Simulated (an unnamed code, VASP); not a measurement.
## Au: VASP beside the unnamed code

The input INCAR:

```
  PREC = Accurate
  ENCUT = 520
  EDIFF = 1E-6
  ISMEAR = 1
  SIGMA = 1.0
  LREAL = F
  LASPH = T
  NELM = 100
  ALGO = Normal
  ISIF = 2
  LWAVE = F
  LCHARG = F
  NBANDS = 12
```

Contents of KPOINTS:

```
Automatic mesh
0
Gamma
  13 13 13
```

Contents of POSCAR:

```
Au
1.0
    0.0000000000      2.0229622709      2.0229622709
    2.0229622709      0.0000000000      2.0229622709
    2.0229622709      2.0229622709      0.0000000000
Au
1
Direct
    0.0000000000      0.0000000000      0.0000000000
```

Input for the unnamed code:

```yaml
crystal:
  lattice:
    - [0.0, 2.0229622709, 2.0229622709]
    - [2.0229622709, 0.0, 2.0229622709]
    - [2.0229622709, 2.0229622709, 0.0]
  atoms:
    - { symbol: Au, position: [0.0, 0.0, 0.0] }
hamiltonian:
  xc: lda
  pseudopotentials:
    kind: paw
    paw:
      Au: "pseudopotentials/Au.paw"
basis:
  ecutwfc: 420
  fft_grid_basis: typed
kpoints:
  mp_grid: { grid: [13, 13, 13], shift: [0, 0, 0] }
magnetization:
  spin_polarized: false
scf:
  occupations: { method: methfessel_paxton, width: 1.0 }
  lower_state_search: "off"
output:
  stress: true
  write_density: true
  write_potential: true
  elf: true
  volumetric_format: npy
```

Alike in both runs: task single point; functional LDA; k mesh 13 × 13 × 13; occupations methfessel-paxton of order 1, width 1 eV; no spin polarisation.

|  | VASP | unnamed code |
| --- | --- | --- |
| version | VASP 6.6.1 | unnamed code |
| potentials or method | VASP PAW LDA potentials, release 64 (Au), cutoff 520 eV | plane waves (420 eV) with PAW, scalar-relativistic |
| valence electrons in the cell | 11 | 19 |

```tsv
	VASP	unnamed code	unnamed code less VASP
pressure (GPa)	0.6	0.1	-0.52
```

LDA's correlation is that of Perdew and Zunger in VASP and of Perdew and Wang (1992) in the unnamed code. VASP's potentials hold 11 valence electrons a cell and the unnamed code's 19, so a difference there can come from the potentials and not from the codes.

Neither program's run includes spin-orbit coupling.

Run times:

- unnamed code: 1.1 s of wall time on 2 threads of an Arm Neoverse V1, started by `dft run input.yaml --threads 2 --pin off --max-ram 5120MiB --backend cpu --events-out ev --progress --plain --runs-dir out`.

Each run was timed once on a shared host, so it is rough. A run may also have computed things that aren't shown. The unnamed code was a development build.
